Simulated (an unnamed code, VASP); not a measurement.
# WC: VASP beside the unnamed code

File INCAR:

```
SYSTEM = WC
PREC = Accurate ; ENCUT = 600
EDIFF = 1E-7 ; ISMEAR = 0
SIGMA = 0.1 ; LREAL = .FALSE.
LASPH = .TRUE. ; NELM = 60
ALGO = Normal ; ISIF = 3
LWAVE = .FALSE. ; LCHARG = .FALSE.
GGA = PE ; IBRION = 2
NSW = 100 ; EDIFFG = -0.01
```

KPOINTS

```
regular mesh
0
G
  12 12 4
  0 0 0
```

POSCAR

```
WC
1.0
    2.9740893331      0.0000000000      0.0000000000
   -1.4870446665      2.5756369155      0.0000000000
    0.0000000000      0.0000000000     11.0473406482
W C
4 4
Direct
    0.3333333333      0.6666666667      0.8770723317
    0.6666666667      0.3333333333      0.1229276683
    0.6666666667      0.3333333333      0.3770723317
    0.3333333333      0.6666666667      0.6229276683
    0.6666666667      0.3333333333      0.7500000000
    0.0000000000      0.0000000000      0.0000000000
    0.3333333333      0.6666666667      0.2500000000
    0.0000000000      0.0000000000      0.5000000000
```

Input for the unnamed code:

```yaml
crystal:
  lattice:
    - [2.9740893331, 0.0, 0.0]
    - [-1.4870446665, 2.5756369155, 0.0]
    - [0.0, 0.0, 11.0473406482]
  atoms:
    - { symbol: W, position: [0.3333333333, 0.6666666667, 0.8770723317] }
    - { symbol: W, position: [0.6666666667, 0.3333333333, 0.1229276683] }
    - { symbol: W, position: [0.6666666667, 0.3333333333, 0.3770723317] }
    - { symbol: W, position: [0.3333333333, 0.6666666667, 0.6229276683] }
    - { symbol: C, position: [0.6666666667, 0.3333333333, 0.75] }
    - { symbol: C, position: [0.0, 0.0, 0.0] }
    - { symbol: C, position: [0.3333333333, 0.6666666667, 0.25] }
    - { symbol: C, position: [0.0, 0.0, 0.5] }
basis:
  ecutwfc: 420
kpoints:
  mp_grid: { grid: [12, 12, 4] }
hamiltonian:
  xc: pbe
scf:
  occupations: { method: gaussian, width: 0.1 }
output:
  forces: true
  stress: true
  eigenvalues: true
relax:
  adjacent_minimum: "off"
  f_tol: 0.01
  max_steps: 80
  cell: { stress_tol: 0.05 }
```

Alike in both runs: task relaxation of cell and atoms; functional PBE; k mesh 12 × 12 × 4; occupations gaussian, width 0.1 eV; no spin polarisation.

```csv
,VASP,unnamed code
version,VASP 6.6.1,unnamed code
potentials or method,"VASP PAW PBE potentials, release 64 (W_sv, C)","scalar-relativistic, plane waves, PAW"
plane-wave cutoff (eV),600,420
valence electrons in the cell,72,72
```

|  | VASP | unnamed code | unnamed code less VASP |
| --- | --- | --- | --- |
| gap on the k mesh at the Fermi level, each at its own relaxed structure (eV) | none | none | - |
| relaxed volume (Å³/atom) | 10.60 | 10.57 | -0.026 |
| relaxed length of the cell vector where the two differ most in proportion (Å) | 2.979 | 2.976 | -0.0035 |

A gap of «none» marks a metal or a gap that the smearing closes.

Spin-orbit coupling is off throughout.

Run times:

|  | VASP | unnamed code |
| --- | --- | --- |
| wall time | not given | 74 s |
| run on | 1 core | 1 thread |
| processor | AMD EPYC 7R13 (Zen 3) | Arm Neoverse V1 |
| launch command | `mpirun -np 1 vasp_std > vasp.out` | `dft run input.yaml --threads 1 --pin off --max-ram 2560MiB --backend cpu --events-out ev --progress --plain --runs-dir out` |

Each time is that of a single run on a host shared with other jobs, which can slow it. The unnamed code's time covers its whole relaxation, of 6 steps. The unnamed code was a development build. These times show the scale of the cost.
